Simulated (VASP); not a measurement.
Write the native input for VASP 6.6.1 that does the following.

| Quantity | Value |
| --- | --- |
| Task | single point |
| Functional | PBE |
| Dispersion | D3(BJ) |
| Potentials or basis | VASP PAW PBE potentials, release 64 (Zn, Se) |
| Cutoff | 400 eV |
| k mesh | 9 × 9 × 1 |
| Occupations | gaussian, width 0.05 eV |
| Spin | no spin polarisation |
| Dipole correction | yes |
| Further INCAR settings | ALGO = Normal; EDIFF = 1e-06; NBANDS = 26; NELMDL = -8 |

The structure of ZnSe lies in POSCAR:

```
ZnSe
1.0
    4.0653987219      0.0000000000      0.0000000000
   -2.0326993610      3.5207385697      0.0000000000
    0.0000000000      0.0000000000     18.0124953652
Zn Se
2 2
Direct
    0.3333333333      0.6666666667      0.2640526804
    0.3333333333      0.6666666667      0.4931296406
    0.6666666667      0.3333333333      0.2498265737
    0.6666666667      0.3333333333      0.4789035338
```

One way to write it, as run:

INCAR

```
SYSTEM = ZnSe
PREC     = Accurate       ! precision mode
ENCUT    = 400            ! plane-wave cutoff, eV
EDIFF    = 1E-6           ! SCF threshold, eV
ISMEAR   = 0              ! smearing method
SIGMA    = 0.05           ! smearing width, eV
LREAL    = .False.        ! projectors in reciprocal space
LASPH    = .True.         ! aspherical terms in the spheres
NELM     = 120            ! most SCF steps
ALGO     = Normal         ! electronic algorithm
ISIF     = 2              ! what is computed and relaxed
LWAVE    = .False.        ! write WAVECAR
LCHARG   = .False.        ! write CHGCAR
LDIPOL   = .True.       
IDIPOL   = 3            
DIPOL    = 0.5 0.5 0.371
GGA      = PE             ! functional
IVDW     = 12             ! dispersion correction
NBANDS   = 26             ! bands
GGA_COMPAT= .False.      
NELMDL   = -8
```

KPOINTS

```
Automatic mesh
0
Gamma
  9 9 1
  0 0 0
```

Potentials or basis: VASP PAW PBE potentials, release 64 (Zn, Se).

The run is started by

```console
$ cat potpaw_PBE.64/Zn/POTCAR potpaw_PBE.64/Se/POTCAR > POTCAR
$ mpirun -np 1 vasp_std > vasp.out
```

Results of the run:

- Largest force: 0.055 eV/Å
- Band gap on the k mesh: 1.19 eV, indirect (least direct gap 1.29 eV)
- Dispersion energy per atom: -0.183 eV

Wall time 56 s on 1 thread of Intel(R) Xeon(R) 6975P-C (Granite Rapids), with other jobs on the host, peak memory 0.32 GiB.
